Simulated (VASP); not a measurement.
# PIr (P6/mmm) in VASP: notebook

PIr is run at these levels: PBE; tasks: single point.

All numbers are computed with VASP 6.6.1; they aren't measurements. Logs are shortened: lines on timing, memory, paths and dates and some standing lists are left out, and cuts for length are marked.

**1. The cell of the first run**

It takes space group P6/mmm (No. 191, hexagonal). Conventional cell: a = 2.709 Å, b = 2.709 Å, c = 4.700 Å, α = 90.00°, β = 90.00°, γ = 120.00°. Within 3.1 Å of P (site symmetry 6/mmm) lie 2 Ir at 2.35 Å and 6 P at 2.71 Å. Ir (site symmetry 6/mmm) has 2 P at 2.35 Å and 6 Ir at 2.71 Å within 3.1 Å.

The cell was generated, and may not be a known phase.

**2. Single point, PBE**

INCAR

```
SYSTEM = PIr
PREC = Accurate
ENCUT = 500
EDIFF = 1E-6
ISMEAR = 0
SIGMA = 0.1
LREAL = .False.
LASPH = .True.
NELM = 120
ALGO = Normal
ISIF = 2
LWAVE = .False.
LCHARG = .False.
GGA = PE
NBANDS = 14
GGA_COMPAT = .False.
```

KPOINTS

```
regular mesh
0
Gamma
  6 6 4
  0 0 0
```

POSCAR

```
PIr
1.0
    2.7089057559     -0.0000000024      0.0000000000
   -1.3544528759      2.3459812023      0.0000000000
    0.0000000000      0.0000000000      4.7003856105
P Ir
1 1
Direct
    0.0000000000      0.0000000000      0.5000000000
    0.0000000000      0.0000000000      0.0000000000
```

Potentials or basis: VASP PAW PBE potentials, release 64 (P, Ir).

The run is started by

```console
$ cat potpaw_PBE.64/P/POTCAR potpaw_PBE.64/Ir/POTCAR > POTCAR
$ mpirun -np 1 vasp_std > vasp.out
```

OUTCAR:

```text
SYSTEM = PIr
   PREC = Accurate
   ENCUT = 500
   EDIFF = 1E-6
   ISMEAR = 0
   LREAL = .False.
   LASPH = .True.
   NELM = 120
   ISIF = 2
   GGA = PE

 ion  position               nearest neighbor table
   1  0.000  0.000  0.500-   2 2.35   2 2.35
   2  0.000  0.000  0.000-   1 2.35   1 2.35

  LATTYP: Found a hexagonal cell.
 ALAT       =     2.7089057559
 C/A-ratio  =     1.7351602581

  Lattice vectors:

 A1 = (   2.7089057559,  -0.0000000024,   0.0000000000)
 A2 = (  -1.3544528759,   2.3459812023,   0.0000000000)
 A3 = (   0.0000000000,   0.0000000000,   4.7003856105)

Analysis of symmetry for initial positions (statically):
=====================================================================
 Subroutine PRICEL returns:
 Original cell was already a primitive cell.

 Routine SETGRP: Setting up the symmetry group for a
 hexagonal supercell.

 Subroutine GETGRP returns: Found 24 space group operations
 (whereof 24 operations were pure point group operations)
 out of a pool of 24 trial point group operations.

The static configuration has the point symmetry D_6h.

Analysis of symmetry for dynamics (positions and initial velocities):
=====================================================================
 Subroutine PRICEL returns:
 Original cell was already a primitive cell.

 Routine SETGRP: Setting up the symmetry group for a
 hexagonal supercell.

 Subroutine GETGRP returns: Found 24 space group operations
 (whereof 24 operations were pure point group operations)
 out of a pool of 24 trial point group operations.

The dynamic configuration has the point symmetry D_6h.

 Subroutine INISYM returns: Found 24 space group operations
 (whereof 24 operations are pure point group operations),
 and found     1 'primitive' translations

----------------------------------------------------------------------------------------

                                     Primitive cell

  volume of cell :      29.8711

  direct lattice vectors                    reciprocal lattice vectors
     2.708905756 -0.000000002  0.000000000     0.369152747  0.213130437  0.000000000
    -1.354452876  2.345981202  0.000000000     0.000000000  0.426260875  0.000000000
     0.000000000  0.000000000  4.700385610     0.000000000  0.000000000  0.212748503

  length of vectors
     2.708905756  2.708905756  4.700385610     0.426260875  0.426260875  0.212748503

  position of ions in fractional coordinates (direct lattice)
     0.000000000  0.000000000  0.500000000
     0.000000000  0.000000000  0.000000000

  ion indices of the primitive-cell ions
   primitive index   ion index
                 1           1
                 2           2

----------------------------------------------------------------------------------------

 KPOINTS: regular mesh

Automatic generation of k-mesh.
 Grid dimensions read from file:
 generate k-points for:    6    6    4

 Generating k-lattice:

  Cartesian coordinates                     Fractional coordinates (reciprocal lattice)
     0.061525458  0.035521740  0.000000000     0.166666667 -0.000000000  0.000000000
     0.000000000  0.071043479  0.000000000     0.000000000  0.166666667  0.000000000
     0.000000000  0.000000000  0.053187126     0.000000000  0.000000000  0.250000000

  Length of vectors
     0.071043479  0.071043479  0.053187126

  Shift w.r.t. Gamma in fractional coordinates (k-lattice)
     0.000000000  0.000000000  0.000000000

 Subroutine IBZKPT returns following result:
 ===========================================

 Found     21 irreducible k-points:

 Following reciprocal coordinates:
            Coordinates               Weight
  0.000000  0.000000  0.000000      1.000000
  0.166667 -0.000000  0.000000      6.000000
  0.333333 -0.000000  0.000000      6.000000
  0.500000  0.000000  0.000000      3.000000
  0.166667  0.166667  0.000000      6.000000
  0.333333  0.166667  0.000000     12.000000
[... 13 lines left out ...]
  0.333333  0.166667  0.500000     12.000000
  0.333333  0.333333  0.500000      2.000000
   k-points           NKPTS =     21   k-points in BZ     NKDIM =     21   number of bands    NBANDS=     14
   number of dos      NEDOS =    301   number of ions     NIONS =      2
   total plane-waves  NPLWV =  14400
   dimension x,y,z NGX =    20 NGY =   20 NGZ =   36
   dimension x,y,z NGXF=    40 NGYF=   40 NGZF=   72
   ions per type =               1   1
   NGX,Y,Z   is equivalent  to a cutoff of  12.27, 12.27, 12.73 a.u.
   NGXF,Y,Z  is equivalent  to a cutoff of  24.55, 24.55, 25.47 a.u.
 SYSTEM =  PIr
   PREC   = accura    normal or accurate (medium, high low for compatibility)
   ISTART =      0    job   : 0-new  1-cont  2-samecut
   ICHARG =      2    charge: 1-file 2-atom 10-const
   ISPIN  =      1    spin polarized calculation?
   LNONCOLLINEAR =      F non collinear calculations
   LSORBIT =      F    spin-orbit coupling
   LASPH  =      T    aspherical Exc in radial PAW
   ENCUT  =  500.0 eV  36.75 Ry    6.06 a.u.   4.94  4.94  8.57*2*pi/ulx,y,z
   NELM   =    120;   NELMIN=  2; NELMDL= -5     # of ELM steps
   EDIFF  = 0.1E-05   stopping-criterion for ELM
   LREAL  =      F    real-space projection
   EDIFFG = 0.1E-04   stopping-criterion for IOM
   NSW    =      0    number of steps for IOM
   IBRION =     -1    ionic relax: 0-MD 1-quasi-New 2-CG
   NFREE  =      0    steps in history (QN), initial steepest desc. (CG)
   ISIF   =      2    stress and relaxation
   ISYM   =      2    0-nonsym 1-usesym 2-fastsym
   POTIM  = 0.5000    time-step for ionic-motion
   TEBEG  =    0.0;   TEEND  =   0.0 temperature during run
   PSTRESS=    0.0 pullay stress
   NELECT =      14.0000    total number of electrons
   NUPDOWN=      -1.0000    fix difference up-down
   EMIN   =  10.00;   EMAX   =-10.00  energy-range for DOS
   EFERMI =   0.00;   METHOD = LEGACY
   ISMEAR =     0;   SIGMA  =   0.10  broadening in eV -4-tet -1-fermi 0-gaus
   EFERMI_NEDOS =   21; number of points for ismear=-14 and -15
   IALGO  =     38    algorithm
   IMIX   =      4    mixing-type and parameters
     AMIX     =   0.40;   BMIX     =  1.00
     AMIX_MAG =   1.60;   BMIX_MAG =  1.00
  volume/ion in A,a.u.               =      14.94       100.79
  Fermi-wavevector in a.u.,A,eV,Ry     =   1.271648  2.403066 22.001823  1.617088
  Thomas-Fermi vector in A             =   2.404569
   LORBIT       =      0    0 simple, 1 ext, 2 COOP (PROOUT), +10 PAW based schemes
   GGA     = PE    functional components
   LHFCALC =     F    Hartree Fock is set to
   AEXX    =    0.0000 exact exchange contribution
   IVDW    =     0    specifies the selected vdW correction
   LEPSILON=     F    determine dielectric tensor
   LRPA    =     F    only Hartree local field effects (RPA)
 non-spin polarized calculation
 Gauss-broadening in eV      SIGMA  =   0.10
  energy-cutoff  :      500.00
  volume of cell :       29.87
 maximum number of plane-waves:       777
 NGX is ok and might be reduce to    20

 number of electron      14.0000000 magnetization

 Free energy of the ion-electron system (eV)
  ---------------------------------------------------
  ext. energy  EPLUGINS =         0.00000000
  ---------------------------------------------------
  free energy    TOTEN  =       -13.83032070 eV

  energy without entropy =      -13.82508643  energy(sigma->0) =      -13.82770357

 E-fermi :   8.5698     XC(G=0): -12.4303

 val. band max:        8.5377458575   @ k =   0.0000   0.0000   0.5000
 cond. band min:       8.6161600355   @ k =   0.0000   0.0000   0.2500
 fundamental gap:      0.0784141780
 Fermi energy:         8.5697824033

 k-point     1 :       0.0000    0.0000    0.0000
  band No.  band energies     occupation
      1      -5.5870      2.00000
      2       1.7302      2.00000
      3       3.8756      2.00000
      4       6.2247      2.00000
      5       6.2247      2.00000
      6       7.7713      2.00000
      7       8.6990      0.06755
      8       8.6990      0.06755
      9      15.3159      0.00000
     10      15.3159      0.00000
     11      20.4536      0.00000
     12      21.5115      0.00000
     13      21.5115      0.00000
     14      24.2457      0.00000

 k-point     2 :       0.1667   -0.0000    0.0000
  band No.  band energies     occupation
      1      -4.8985      2.00000
      2       2.7552      2.00000
      3       4.0449      2.00000
      4       5.6812      2.00000
      5       7.0894      2.00000
      6       7.8371      2.00000
      7       8.2019      2.00000
      8       8.4590      1.88288
      9      12.2478      0.00000
     10      14.0375      0.00000
     11      19.6701      0.00000
     12      21.4107      0.00000
     13      24.0324      0.00000
     14      24.5706      0.00000

 k-point     3 :       0.3333   -0.0000    0.0000
  band No.  band energies     occupation
      1      -2.9621      2.00000
      2       3.3687      2.00000
      3       4.1911      2.00000
      4       5.0044      2.00000
      5       7.8444      2.00000
      6       8.0093      2.00000
      7       8.4188      1.96720
      8       9.2151      0.00000
      9       9.6852      0.00000
     10      12.4796      0.00000
     11      17.8975      0.00000
     12      19.3797      0.00000
     13      22.3123      0.00000
     14      23.0571      0.00000
[... 273 lines left out ...]
 k-point    20 :       0.3333    0.1667    0.5000
  band No.  band energies     occupation
      1      -0.4707      2.00000
      2       3.1524      2.00000
      3       3.3235      2.00000
      4       4.1313      2.00000
      5       6.1186      2.00000
      6       6.9133      2.00000
      7       7.6467      2.00000
      8      10.3987      0.00000
      9      11.7491      0.00000
     10      14.4197      0.00000
     11      18.4502      0.00000
     12      19.3070      0.00000
     13      20.3322      0.00000
     14      21.0740      0.00000

 k-point    21 :       0.3333    0.3333    0.5000
  band No.  band energies     occupation
      1       1.3854      2.00000
      2       3.3293      2.00000
      3       3.3293      2.00000
      4       3.8915      2.00000
      5       5.7244      2.00000
      6       5.7244      2.00000
      7       8.2394      2.00000
      8       8.2394      2.00000
      9      12.8565      0.00000
     10      14.7804      0.00000
     11      14.7804      0.00000
     12      22.1182      0.00000
     13      22.2492      0.00000
     14      23.4789      0.00000

------------------------ aborting loop because EDIFF is reached ----------------------------------------

  FORCE on cell =-STRESS in cart. coord.  units (eV):
  Direction    XX          YY          ZZ          XY          YZ          ZX
  --------------------------------------------------------------------------------------
  -------------------------------------------------------------------------------------
  Total        0.0160974      0.0160974      0.1398631     -0.0000000     -0.0000000     -0.0000000
  in kB        0.8634069      0.8634069      7.5017356     -0.0000000     -0.0000000     -0.0000000
  external PRESSURE =       3.0761831 kB  Pullay stress =       0.0000000 kB

 VOLUME and BASIS-vectors are now :
 -----------------------------------------------------------------------------
  energy-cutoff  :      500.00
  volume of cell :       29.87
      direct lattice vectors                 reciprocal lattice vectors
     2.708905756 -0.000000002  0.000000000     0.369152747  0.213130437  0.000000000
    -1.354452876  2.345981202  0.000000000     0.000000000  0.426260875  0.000000000
     0.000000000  0.000000000  4.700385610     0.000000000  0.000000000  0.212748503

 POSITION                                       TOTAL-FORCE (eV/Angst)
 -----------------------------------------------------------------------------------
      0.00000      0.00000      2.35019         0.000000      0.000000      0.000000
      0.00000      0.00000      0.00000        -0.000000      0.000000      0.000000
 -----------------------------------------------------------------------------------
    total drift:                                0.000000      0.000000     -0.000000

  FREE ENERGIE OF THE ION-ELECTRON SYSTEM (eV)
  ---------------------------------------------------
  free  energy   TOTEN  =       -13.8303206999 eV

  energy  without entropy=      -13.8250864304  energy(sigma->0) =      -13.82770357
```

Wall time 8.5 s (1 thread of Intel Xeon 8481C, shared host); peak memory 0.14 GiB.

What came out:

```yaml
Free_energy: -13.8303 eV
Pressure: 0.3 GPa
Band_gap_on_the_k_mesh: zero (bands 7 and 8 overlap by 3.22 eV)
```

Caveat: the k points lie up to 0.45 Å⁻¹ apart, too coarse for converged energies and pressures of a metal; spin-orbit coupling is left out, which moves the levels of the heavy elements.

**3. Single point, PBE, collinear spin**

INCAR

```
SYSTEM = PIr
PREC     = Accurate       ! precision mode
ENCUT    = 500            ! plane-wave cutoff, eV
EDIFF    = 1E-6           ! SCF threshold, eV
ISMEAR   = 0              ! smearing method
SIGMA    = 0.1            ! smearing width, eV
LREAL    = .False.        ! projectors in reciprocal space
LASPH    = .True.         ! aspherical terms in the spheres
NELM     = 200            ! most SCF steps
ALGO     = Normal         ! electronic algorithm
ISIF     = 2              ! what is computed and relaxed
LWAVE    = .False.        ! write WAVECAR
LCHARG   = .False.        ! write CHGCAR
ISPIN    = 2              ! spin polarisation
MAGMOM   = 0 1            ! initial moments
LORBIT   = 11             ! projections on sites
LMAXMIX  = 4              ! l up to which the mixer works
GGA      = PE             ! functional
NBANDS   = 18             ! bands
GGA_COMPAT= .False.
```

KPOINTS

```
Automatic mesh
0
Gamma
  6 6 4
  0 0 0
```

POSCAR

```
PIr
1.0
    2.7089057559      0.0000000000      0.0000000000
   -1.3544528780      2.3459812011      0.0000000000
    0.0000000000      0.0000000000      4.7003856105
P Ir
1 1
Direct
    0.0000000000      0.0000000000      0.5000000000
    0.0000000000      0.0000000000      0.0000000000
```

Potentials or basis: VASP PAW PBE potentials, release 64 (P, Ir).

The run is started by

```console
$ cat potpaw_PBE.64/P/POTCAR potpaw_PBE.64/Ir/POTCAR > POTCAR
$ mpirun -np 1 vasp_std > vasp.out
```

OUTCAR:

```text
SYSTEM = PIr
   PREC = Accurate
   ENCUT = 500
   EDIFF = 1E-6
   ISMEAR = 0
   LREAL = .False.
   LASPH = .True.
   NELM = 200
   ISIF = 2
   ISPIN = 2
   LORBIT = 11
   GGA = PE

 ion  position               nearest neighbor table
   1  0.000  0.000  0.500-   2 2.35   2 2.35
   2  0.000  0.000  0.000-   1 2.35   1 2.35

  LATTYP: Found a hexagonal cell.
 ALAT       =     2.7089057559
 C/A-ratio  =     1.7351602581

  Lattice vectors:

 A1 = (   2.7089057559,   0.0000000000,   0.0000000000)
 A2 = (  -1.3544528780,   2.3459812011,   0.0000000000)
 A3 = (   0.0000000000,   0.0000000000,   4.7003856105)
[... 1091 lines left out ...]

 VOLUME and BASIS-vectors are now :
 -----------------------------------------------------------------------------
  energy-cutoff  :      500.00
  volume of cell :       29.87
      direct lattice vectors                 reciprocal lattice vectors
     2.708905756  0.000000000  0.000000000     0.369152747  0.213130438  0.000000000
    -1.354452878  2.345981201  0.000000000     0.000000000  0.426260875  0.000000000
     0.000000000  0.000000000  4.700385610     0.000000000  0.000000000  0.212748503

 POSITION                                       TOTAL-FORCE (eV/Angst)
 -----------------------------------------------------------------------------------
      0.00000      0.00000      2.35019         0.000000      0.000000      0.000000
      0.00000      0.00000      0.00000         0.000000      0.000000      0.000000
 -----------------------------------------------------------------------------------
    total drift:                               -0.000000     -0.000000     -0.000000

  FREE ENERGIE OF THE ION-ELECTRON SYSTEM (eV)
  ---------------------------------------------------
  free  energy   TOTEN  =       -13.8303206158 eV

  energy  without entropy=      -13.8250885896  energy(sigma->0) =      -13.82770460

 total charge

# of ion       s       p       d       tot
------------------------------------------
    1        1.082   1.305   0.000   2.387
    2        0.702   0.658   7.029   8.389
--------------------------------------------------
tot          1.784   1.963   7.029  10.776

 magnetization (x)

# of ion       s       p       d       tot
------------------------------------------
    1        0.000   0.000   0.000   0.000
    2       -0.000  -0.000  -0.000  -0.000
--------------------------------------------------
tot         -0.000   0.000  -0.000  -0.000
```

It took 20 s on 1 thread of Intel Xeon 8481C, shared host; peak memory 0.16 GiB.

What came out:

```
Free energy                                           : -13.8303 eV
Pressure                                              : 0.3 GPa
Band gap on the k mesh                                : zero (filled and empty bands overlap)
Net moment                                            : 0.00 μB per cell
Valence electrons inside the program's atomic spheres : P 2.39; Ir 8.39
```

Levels at points of the mesh, in eV from the Fermi level:
Spin up:
```csv
k point,band 5,band 6,band 7,band 8,band 9,band 10
"(0.00, 0.00, 0.00)",-2.35,-0.80,0.13,0.13,6.75,6.75
"(0.50, 0.00, 0.00)",-0.77,-0.55,0.70,2.11,3.27,3.78
"(0.00, 0.00, 0.50)",-2.34,-0.03,-0.03,5.36,7.57,7.57
"(0.50, 0.00, 0.50)",-1.53,-1.16,0.80,2.11,4.53,5.15
```
Spin down:
| k point | band 4 | band 5 | band 6 | band 7 | band 8 | band 9 | band 10 | band 11 |
| --- | --- | --- | --- | --- | --- | --- | --- | --- |
| (0.00, 0.00, 0.00) | -2.35 | -2.35 | -0.80 | 0.13 | 0.13 | 6.75 | 6.75 | 11.88 |
| (0.50, 0.00, 0.00) | -4.44 | -0.77 | -0.55 | 0.70 | 2.11 | 3.27 | 3.78 | 7.90 |
| (0.00, 0.00, 0.50) | -2.34 | -2.34 | -0.03 | -0.03 | 5.36 | 7.57 | 7.57 | 8.59 |
| (0.50, 0.00, 0.50) | -4.83 | -1.53 | -1.16 | 0.80 | 2.11 | 4.53 | 5.15 | 7.60 |

Caveat: the k points lie up to 0.45 Å⁻¹ apart, too coarse for converged energies and pressures of a metal; spin-orbit coupling is left out, which moves the levels of the heavy elements.

The gap in the log of VASP goes by the Fermi energy; the results here count the filled bands.